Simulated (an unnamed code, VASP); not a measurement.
Si8CO16: VASP beside the unnamed code

```xyz
25
Lattice="-4.9501 -4.9501 0.0000 4.9501 -4.9501 0.0000 0.0000 0.0000 6.8760" Properties=species:S:1:pos:R:3 pbc="T T T"
Si    1.5163   -3.3574   -0.0605
Si    1.0660   -0.9198    1.7760
Si   -1.4416   -6.4716    3.4300
Si    3.9904   -4.0168    5.1235
Si   -3.4767   -3.4950   -0.0155
Si    0.9235   -5.9151    1.5670
Si   -1.6327   -1.5525    3.4495
Si   -0.9755   -3.9862    5.1428
O     1.1281   -4.3607    1.1506
O    -3.0393   -6.2718    3.0984
O    -1.0562   -5.5502    4.7140
O     3.0404   -3.4514    6.2964
O    -1.1367   -8.0285    3.7955
O    -0.6192   -6.0400    2.1026
O     1.4081   -1.8465    0.5134
O     0.5489   -3.6054    5.5369
O    -3.6936   -4.3166    1.3828
O     1.8349   -6.3090    2.8666
O     3.6241   -5.5491    4.7031
O    -1.9306   -3.7022    6.4173
O    -1.3984   -3.0965    3.8388
O    -0.5601   -1.1308    2.2076
O     1.0479   -6.9092    0.2868
O     0.5872   -8.9609    5.6022
C     3.6720   -5.9129    0.7406
```

Alike in both runs: functional PBE; k mesh 1 × 1 × 1; occupations fermi-dirac, width 0.05 eV; collinear spin.

The unnamed code relaxed the structure, and its values are those at the end. VASP's run is a single point on that final structure, the one shown.

|  | VASP | unnamed code |
| --- | --- | --- |
| version | VASP 6.6.1 | unnamed code |
| potentials or method | VASP PAW PBE potentials, release 64 (Si, O, C) | scalar-relativistic, plane waves, PAW |
| plane-wave cutoff (eV) | 520 | 420 |
| valence electrons in the cell | 132 | 132 |

|  | VASP | unnamed code | unnamed code less VASP |
| --- | --- | --- | --- |
| rms of the force components (eV/Å) | 0.019 | 0.014 | -0.0047 |
| net moment per atom (μB) | 0.08 | 0.08 | 0.000 |
| size of the moment on the site where the two differ most (μB) | 0.90 | 0.80 | -0.097 |

Site moments also hang on the region over which each program counts them.

Run times:

|  | VASP | unnamed code |
| --- | --- | --- |
| wall time | not given | 63 s |
| run on | 1 core | 1 thread |
| processor | Intel Xeon Platinum 8259CL (Skylake/Cascade Lake) | Arm Neoverse V2 |
| launch command | `mpirun -np 1 vasp_gam > vasp.out` | `dft run input.yaml --threads 1 --pin off --max-ram 3072MiB --backend cpu --events-out ev --progress --plain --runs-dir out` |

Each time is that of a single run on a host shared with other jobs, which can slow it. The unnamed code's time covers its whole relaxation, of 13 steps. The unnamed code was a development build.
